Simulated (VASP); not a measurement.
# PaSb (Pm-3m) in VASP: further runs

Runs on PaSb. Level: PBE+U. Tasks: single point.

Program: VASP 6.6.1. These are calculated values, not measurements. Logs are shortened: lines on timing, memory, paths and dates and some standing lists are left out, and cuts for length are marked.

## 1. The cell of the first run

Symmetry: Pm-3m, No. 221, cubic system. The conventional cell has a = 3.844 Å, b = 3.844 Å, c = 3.844 Å, α = 90.00°, β = 90.00°, γ = 90.00°. Within 4.4 Å of Pa (site symmetry m-3m) lie 8 Sb at 3.33 Å and 6 Pa at 3.84 Å. Within 4.4 Å of Sb (site symmetry m-3m) lie 8 Pa at 3.33 Å and 6 Sb at 3.84 Å.

## 2. Single point, PBE+U, collinear spin (28.40 Å³/atom)

INCAR

```
PREC = Accurate ; ENCUT = 520
EDIFF = 1E-7 ; ISMEAR = 0
SIGMA = 0.05 ; LREAL = False
LASPH = True ; NELM = 150
ALGO = Normal ; ISIF = 2
LWAVE = False ; LCHARG = True
ISPIN = 2 ; MAGMOM = 1.32 -0.03
LORBIT = 11 ; LMAXMIX = 6
LDAU = True ; LDAUTYPE = 2
LDAUL = 3 -1 ; LDAUU = 3 0
LDAUJ = 0 0 ; LDAUPRINT = 1
GGA = PE ; LELF = True
LVHAR = True ; NBANDS = 20
```

KPOINTS

```
regular mesh
0
Gamma
  10 10 10
```

POSCAR

```
PaSb
1.0
    3.8441239756      0.0000000000      0.0000000000
    0.0000000000      3.8441239756      0.0000000000
    0.0000000000      0.0000000000      3.8441239756
Pa Sb
1 1
Direct
    0.0000000000      0.0000000000      0.0000000000
    0.5000000000      0.5000000000      0.5000000000
```

Potentials or basis: VASP PAW PBE potentials, release 64 (Pa, Sb).

Started as:

```console
$ cat potpaw_PBE.64/Pa/POTCAR potpaw_PBE.64/Sb/POTCAR > POTCAR
$ mpirun -np 1 vasp_std > vasp.out
```

OUTCAR:

```text
PREC = Accurate
   ENCUT = 520
   EDIFF = 1E-7
   ISMEAR = 0
   LREAL = False
   LASPH = True
   NELM = 150
   ISIF = 2
   ISPIN = 2
   LORBIT = 11
   GGA = PE

 ion  position               nearest neighbor table
   1  0.000  0.000  0.000-   2 3.33   2 3.33   2 3.33   2 3.33   2 3.33   2 3.33   2 3.33   2 3.33

   2  0.500  0.500  0.500-   1 3.33   1 3.33   1 3.33   1 3.33   1 3.33   1 3.33   1 3.33   1 3.33

  LATTYP: Found a simple cubic cell.
 ALAT       =     3.8441239756

  Lattice vectors:

 A1 = (   3.8441239756,   0.0000000000,   0.0000000000)
 A2 = (   0.0000000000,   3.8441239756,   0.0000000000)
 A3 = (   0.0000000000,   0.0000000000,   3.8441239756)

Analysis of symmetry for initial positions (statically):
=====================================================================
 Subroutine PRICEL returns:
 Original cell was already a primitive cell.

 Routine SETGRP: Setting up the symmetry group for a
 simple cubic supercell.

 Subroutine GETGRP returns: Found 48 space group operations
 (whereof 48 operations were pure point group operations)
 out of a pool of 48 trial point group operations.

The static configuration has the point symmetry O_h .

Analysis of symmetry for dynamics (positions and initial velocities):
=====================================================================
 Subroutine PRICEL returns:
 Original cell was already a primitive cell.

 Routine SETGRP: Setting up the symmetry group for a
 simple cubic supercell.

 Subroutine GETGRP returns: Found 48 space group operations
 (whereof 48 operations were pure point group operations)
 out of a pool of 48 trial point group operations.

The dynamic configuration has the point symmetry O_h .

Analysis of structural, dynamic, and magnetic symmetry:
=====================================================================
 Subroutine PRICEL returns:
 Original cell was already a primitive cell.

 Routine SETGRP: Setting up the symmetry group for a
 simple cubic supercell.

 Subroutine GETGRP returns: Found 48 space group operations
 (whereof 48 operations were pure point group operations)
 out of a pool of 48 trial point group operations.

The overall configuration has the point symmetry O_h .

 Subroutine INISYM returns: Found 48 space group operations
 (whereof 48 operations are pure point group operations),
 and found     1 'primitive' translations

----------------------------------------------------------------------------------------

                                     Primitive cell

  volume of cell :      56.8057

  direct lattice vectors                    reciprocal lattice vectors
     3.844123976  0.000000000  0.000000000     0.260137292  0.000000000  0.000000000
     0.000000000  3.844123976  0.000000000     0.000000000  0.260137292  0.000000000
     0.000000000  0.000000000  3.844123976     0.000000000  0.000000000  0.260137292

[... 115 lines left out ...]
   IVDW    =     0    specifies the selected vdW correction
   LEPSILON=     F    determine dielectric tensor
   LRPA    =     F    only Hartree local field effects (RPA)
 spin polarized calculation
 Gauss-broadening in eV      SIGMA  =   0.05
  energy-cutoff  :      520.00
  volume of cell :       56.81
 maximum number of plane-waves:      1568
 NGX is ok and might be reduce to    30
   NGX = 15   NGY = 15   NGZ = 15

atom =   1  type =  1  l = 3

 onsite density matrix

spin component  1

  0.0549  0.0000  0.0284  0.0000  0.0000  0.0000 -0.0000
  0.0000  0.1576  0.0000 -0.0000  0.0000 -0.0000 -0.0000
  0.0284  0.0000  0.0402  0.0000 -0.0000 -0.0000 -0.0000
  0.0000 -0.0000  0.0000  0.0769  0.0000 -0.0000 -0.0000
  0.0000  0.0000 -0.0000  0.0000  0.0402  0.0000 -0.0284
  0.0000 -0.0000 -0.0000 -0.0000  0.0000  0.0182 -0.0000
 -0.0000 -0.0000 -0.0000 -0.0000 -0.0284 -0.0000  0.0549

spin component  2

  0.0548  0.0000  0.0283  0.0000  0.0000  0.0000 -0.0000
  0.0000  0.1573  0.0000 -0.0000  0.0000 -0.0000 -0.0000
  0.0283  0.0000  0.0401  0.0000 -0.0000 -0.0000 -0.0000
  0.0000 -0.0000  0.0000  0.0767  0.0000 -0.0000 -0.0000
  0.0000  0.0000 -0.0000  0.0000  0.0401  0.0000 -0.0283
  0.0000 -0.0000 -0.0000 -0.0000  0.0000  0.0182 -0.0000
 -0.0000 -0.0000 -0.0000 -0.0000 -0.0283 -0.0000  0.0548

 occupancies and eigenvectors

  o =  0.0182  v =  0.0000  0.0000  0.0000  0.0000  0.0000  0.0000  0.0000  0.0213 -0.0000 -0.0274  0.0000 -0.3684 -0.8841 -0.2854      0.0000  0.0000  0.0000  0.0000  0.0000  0.0000  0.0000  0.0000  0.0000  0.0000  0.0000  0.0000  0.0000  0.0000
  o =  0.0182  v =  0.0000  0.0000  0.0000  0.0000  0.0000  0.0000  0.0000 -0.6117  0.0000  0.7896 -0.0000 -0.0363 -0.0150 -0.0281      0.0000  0.0000  0.0000  0.0000  0.0000  0.0000  0.0000  0.0000  0.0000  0.0000  0.0000  0.0000  0.0000  0.0000
  o =  0.0182  v =  0.0000  0.0000  0.0000  0.0000  0.0000  0.0000  0.0000  0.0206  0.0000 -0.0266 -0.0000 -0.6985  0.4670 -0.5411      0.0000  0.0000  0.0000  0.0000  0.0000  0.0000  0.0000  0.0000  0.0000  0.0000  0.0000  0.0000  0.0000  0.0000
  o =  0.0182  v =  0.0140 -0.0000 -0.0180  0.0000  0.1372 -0.9846  0.1063  0.0000  0.0000  0.0000  0.0000  0.0000  0.0000  0.0000      0.0000  0.0000  0.0000  0.0000  0.0000  0.0000  0.0000  0.0000  0.0000  0.0000  0.0000  0.0000  0.0000  0.0000
  o =  0.0182  v =  0.0075  0.0000 -0.0096 -0.0000 -0.7786 -0.1733 -0.6031  0.0000  0.0000  0.0000  0.0000  0.0000  0.0000  0.0000      0.0000  0.0000  0.0000  0.0000  0.0000  0.0000  0.0000  0.0000  0.0000  0.0000  0.0000  0.0000  0.0000  0.0000
  o =  0.0182  v =  0.6122 -0.0000 -0.7903 -0.0000  0.0064  0.0246  0.0049  0.0000  0.0000  0.0000  0.0000  0.0000  0.0000  0.0000      0.0000  0.0000  0.0000  0.0000  0.0000  0.0000  0.0000  0.0000  0.0000  0.0000  0.0000  0.0000  0.0000  0.0000
  o =  0.0767  v =  0.0000  0.0000  0.0000  0.0000  0.0000  0.0000  0.0000  0.0113  0.0000  0.0088 -0.9524 -0.1865 -0.0000  0.2407      0.0000  0.0000  0.0000  0.0000  0.0000  0.0000  0.0000  0.0000  0.0000  0.0000  0.0000  0.0000  0.0000  0.0000
  o =  0.0767  v =  0.0000  0.0000  0.0000  0.0000  0.0000  0.0000  0.0000 -0.0161  0.0000 -0.0125  0.3042 -0.5832 -0.0000  0.7529      0.0000  0.0000  0.0000  0.0000  0.0000  0.0000  0.0000  0.0000  0.0000  0.0000  0.0000  0.0000  0.0000  0.0000
  o =  0.0767  v =  0.0000  0.0000  0.0000  0.0000  0.0000  0.0000  0.0000  0.7903  0.0000  0.6122  0.0199 -0.0092 -0.0000  0.0119      0.0000  0.0000  0.0000  0.0000  0.0000  0.0000  0.0000  0.0000  0.0000  0.0000  0.0000  0.0000  0.0000  0.0000
  o =  0.0769  v =  0.0048  0.0000  0.0037 -0.9764 -0.1322 -0.0000  0.1707  0.0000  0.0000  0.0000  0.0000  0.0000  0.0000  0.0000      0.0000  0.0000  0.0000  0.0000  0.0000  0.0000  0.0000  0.0000  0.0000  0.0000  0.0000  0.0000  0.0000  0.0000
  o =  0.0769  v = -0.0098 -0.0000 -0.0076 -0.2160  0.5979  0.0000 -0.7719  0.0000  0.0000  0.0000  0.0000  0.0000  0.0000  0.0000      0.0000  0.0000  0.0000  0.0000  0.0000  0.0000  0.0000  0.0000  0.0000  0.0000  0.0000  0.0000  0.0000  0.0000
  o =  0.0769  v = -0.7905 -0.0000 -0.6123 -0.0033 -0.0082  0.0000  0.0106  0.0000  0.0000  0.0000  0.0000  0.0000  0.0000  0.0000      0.0000  0.0000  0.0000  0.0000  0.0000  0.0000  0.0000  0.0000  0.0000  0.0000  0.0000  0.0000  0.0000  0.0000
  o =  0.1573  v =  0.0000  0.0000  0.0000  0.0000  0.0000  0.0000  0.0000 -0.0000  1.0000 -0.0000 -0.0000  0.0000  0.0000 -0.0000      0.0000  0.0000  0.0000  0.0000  0.0000  0.0000  0.0000  0.0000  0.0000  0.0000  0.0000  0.0000  0.0000  0.0000
  o =  0.1576  v =  0.0000 -1.0000  0.0000  0.0000 -0.0000  0.0000 -0.0000  0.0000  0.0000  0.0000  0.0000  0.0000  0.0000  0.0000      0.0000  0.0000  0.0000  0.0000  0.0000  0.0000  0.0000  0.0000  0.0000  0.0000  0.0000  0.0000  0.0000  0.0000

 number of electron      18.0000001 magnetization       0.0008785

 Free energy of the ion-electron system (eV)
  ---------------------------------------------------
  ext. energy  EPLUGINS =         0.00000000
  ---------------------------------------------------
  free energy    TOTEN  =       -12.89950176 eV

  energy without entropy =      -12.89730266  energy(sigma->0) =      -12.89840221

 E-fermi :   9.7843     XC(G=0): -10.8097

 val. band max:        9.7838706770   @ k =   0.3000   0.3000   0.2000
 cond. band min:       9.7845530124   @ k =   0.3000   0.3000   0.2000
 fundamental gap:      0.0006823354
 Fermi energy:         9.7842706123

 spin component 1

 k-point     1 :       0.0000    0.0000    0.0000
  band No.  band energies     occupation
      1     -33.7623      1.00000
      2      -9.6618      1.00000
      3      -9.6618      1.00000
      4      -9.6618      1.00000
      5      -0.8872      1.00000
      6       8.1208      1.00000
[... 1097 lines left out ...]
     19      14.2365      0.00000
     20      15.2054      0.00000

 [... further k-points ...]

------------------------ aborting loop because EDIFF is reached ----------------------------------------

  FORCE on cell =-STRESS in cart. coord.  units (eV):
  Direction    XX          YY          ZZ          XY          YZ          ZX
  --------------------------------------------------------------------------------------
  -------------------------------------------------------------------------------------
  Total       -3.0339151     -3.0339151     -3.0339151     -0.0000000     -0.0000000      0.0000000
  in kB      -85.5700639    -85.5700639    -85.5700639     -0.0000000     -0.0000000      0.0000000
  external PRESSURE =     -85.5700639 kB  Pullay stress =       0.0000000 kB

 VOLUME and BASIS-vectors are now :
 -----------------------------------------------------------------------------
  energy-cutoff  :      520.00
  volume of cell :       56.81
      direct lattice vectors                 reciprocal lattice vectors
     3.844123976  0.000000000  0.000000000     0.260137292  0.000000000  0.000000000
     0.000000000  3.844123976  0.000000000     0.000000000  0.260137292  0.000000000
     0.000000000  0.000000000  3.844123976     0.000000000  0.000000000  0.260137292

 POSITION                                       TOTAL-FORCE (eV/Angst)
 -----------------------------------------------------------------------------------
      0.00000      0.00000      0.00000         0.000000      0.000000      0.000000
      1.92206      1.92206      1.92206         0.000000      0.000000      0.000000
 -----------------------------------------------------------------------------------
    total drift:                                0.000000     -0.000000     -0.000000

  FREE ENERGIE OF THE ION-ELECTRON SYSTEM (eV)
  ---------------------------------------------------
  free  energy   TOTEN  =       -12.8995017569 eV

  energy  without entropy=      -12.8973026642  energy(sigma->0) =      -12.89840221

 total charge

# of ion       s       p       d       f       tot
--------------------------------------------------
    1        2.167   5.860   1.413   0.879  10.319
    2        1.113   1.325   0.032   0.000   2.470
--------------------------------------------------
tot          3.280   7.185   1.445   0.879  12.788

 magnetization (x)

# of ion       s       p       d       f       tot
--------------------------------------------------
    1        0.000   0.000   0.000   0.001   0.001
    2       -0.000  -0.000   0.000   0.000  -0.000
--------------------------------------------------
tot          0.000  -0.000   0.000   0.001   0.001
```

It took 3 min on 1 thread of Intel Xeon Platinum 8259CL at 2.50GHz (Skylake/Cascade Lake), shared host; peak memory 0.27 GiB.

Results:

```yaml
Free_energy: -12.8995 eV
Pressure: -8.6 GPa
Band_gap_on_the_k_mesh: zero (filled and empty bands overlap)
Net_moment: 0.00 μB per cell
Valence_electrons_inside_the_program's_atomic_spheres: Pa 10.32; Sb 2.47
```

Levels at points of the mesh, in eV from the Fermi level:
Spin up:
```tsv
k point	band 7	band 8	band 9	band 10	band 11	band 12
(0.00, 0.00, 0.00)	-1.66	-0.58	-0.58	-0.58	0.52	0.68
(0.50, 0.00, 0.00)	-1.39	-1.39	-0.92	0.15	0.37	0.40
(0.50, 0.50, 0.00)	-2.65	-1.54	-0.67	0.44	0.44	1.05
(0.50, 0.50, 0.50)	-4.47	-4.47	0.54	0.54	0.54	0.86
```
Spin down:
| k point | band 6 | band 7 | band 8 | band 9 | band 10 | band 11 | band 12 | band 13 |
| --- | --- | --- | --- | --- | --- | --- | --- | --- |
| (0.00, 0.00, 0.00) | -1.66 | -1.66 | -0.58 | -0.58 | -0.58 | 0.52 | 0.68 | 0.68 |
| (0.50, 0.00, 0.00) | -5.42 | -1.39 | -1.39 | -0.92 | 0.15 | 0.37 | 0.40 | 0.65 |
| (0.50, 0.50, 0.00) | -2.65 | -2.65 | -1.54 | -0.67 | 0.44 | 0.44 | 1.05 | 1.13 |
| (0.50, 0.50, 0.50) | -4.47 | -4.47 | -4.47 | 0.54 | 0.54 | 0.54 | 0.86 | 1.11 |

Eigenvalues of the final occupation matrices:
| site | spin | trace | eigenvalues |
| --- | --- | --- | --- |
| site 1 f | 1 | 0.44 | 0.02 0.02 0.02 0.08 0.08 0.08 0.16 |
| site 1 f | 2 | 0.44 | 0.02 0.02 0.02 0.08 0.08 0.08 0.16 |

Caveat: the cell stands under tension; spin-orbit coupling is left out, which moves the levels of the heavy elements; the U is typed as a test and isn't derived for this compound.

[end of part 1 of 2]

The gap in the log of VASP goes by the Fermi energy; the results here count the filled bands.